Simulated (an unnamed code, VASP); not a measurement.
## TiAl: VASP beside the unnamed code

POSCAR

```
TiAl
1.0
    2.8672622327      0.0000000000      0.0000000000
   -1.4336311163      2.5079531522      0.0000000000
    0.0000000000      0.0000000000      4.6780830000
Ti Al
1 1
Direct
    0.0000000000      0.0000000000      0.0000000000
    0.3333333333      0.6666666667      0.5000000000
```

INCAR.step1

```
SYSTEM = TiAl
PREC = Accurate
ENCUT = 520
ISMEAR = 0
SIGMA = 0.15
LREAL = .False.
LASPH = .True.
NELM = 80
NBANDS = 14
GGA = PE
ALGO = Normal
EDIFF = 1E-4
LWAVE = .True.
LCHARG = .False.
```

Contents of INCAR.step2:

```
SYSTEM = TiAl
PREC = Accurate
ENCUT = 520
EDIFF = 1E-7
ISMEAR = 0
SIGMA = 0.15
LREAL = .False.
LASPH = .True.
NELM = 80
ALGO = Normal
ISIF = 2
LWAVE = .False.
LCHARG = .False.
METAGGA = R2SCAN
LMIXTAU = .True.
NBANDS = 14
ISTART = 1
```

KPOINTS

```
regular mesh
0
Gamma
  18 18 10
  0 0 0
```

Input for the unnamed code:

```yaml
crystal:
  lattice:
    - [2.8672622327, 0.0, 0.0]
    - [-1.4336311163, 2.5079531522, 0.0]
    - [0.0, 0.0, 4.678083]
  atoms:
    - { symbol: Ti, position: [0.0, 0.0, 0.0] }
    - { symbol: Al, position: [0.3333333333, 0.6666666667, 0.5] }
basis:
  ecutwfc: 500
kpoints:
  mp_grid: { grid: [18, 18, 10] }
hamiltonian:
  xc: r2scan
scf:
  occupations: { method: gaussian, width: 0.15 }
output:
  forces: true
  stress: true
  eigenvalues: true
```

Change from the starting cell: strain +0.0100 x Voigt [0, 1, 0, 0, 0, 0], atoms carried along.

Alike in both runs: task single point; functional r2SCAN; k mesh 18 × 18 × 10; occupations gaussian, width 0.15 eV; no spin polarisation.

```csv
,VASP,unnamed code
version,VASP 6.6.1,unnamed code
potentials or method,"VASP PAW PBE potentials, release 64 (Ti_sv, Al)","scalar-relativistic, plane waves, PAW"
plane-wave cutoff (eV),520,500
valence electrons in the cell,15,15
```

The unnamed code gave:

- gap on the k mesh at the Fermi level (eV): none
- pressure (GPa): -2.1
- traceless stress, the component that is largest in VASP (GPa): 0.89
- rms of the force components (eV/Å): 0.019

Problem. Estimate VASP's values.

Solution. gap on the k mesh at the Fermi level (eV): none; pressure (GPa): -2.0; traceless stress, the component that is largest in VASP (GPa): 0.89; rms of the force components (eV/Å): 0.019.

VASP's potentials were made for PBE, not for r2SCAN. Atom by atom the forces differ by 0.000 eV/Å (rms over components). A gap of «none» marks a metal or a gap that the smearing closes.

Time and hardware:

- unnamed code: 77 s of wall time on 1 thread of an Intel Xeon at 2.5 GHz (Skylake/Cascade Lake), started by `dft run input.yaml --threads 1 --pin off --max-ram 2560MiB --backend cpu --events-out ev --progress --plain --runs-dir out`.

Each time is that of a single run on a host shared with other jobs, which can slow it. A run may also have computed things that aren't shown. The unnamed code was a development build. These times show the scale of the cost.
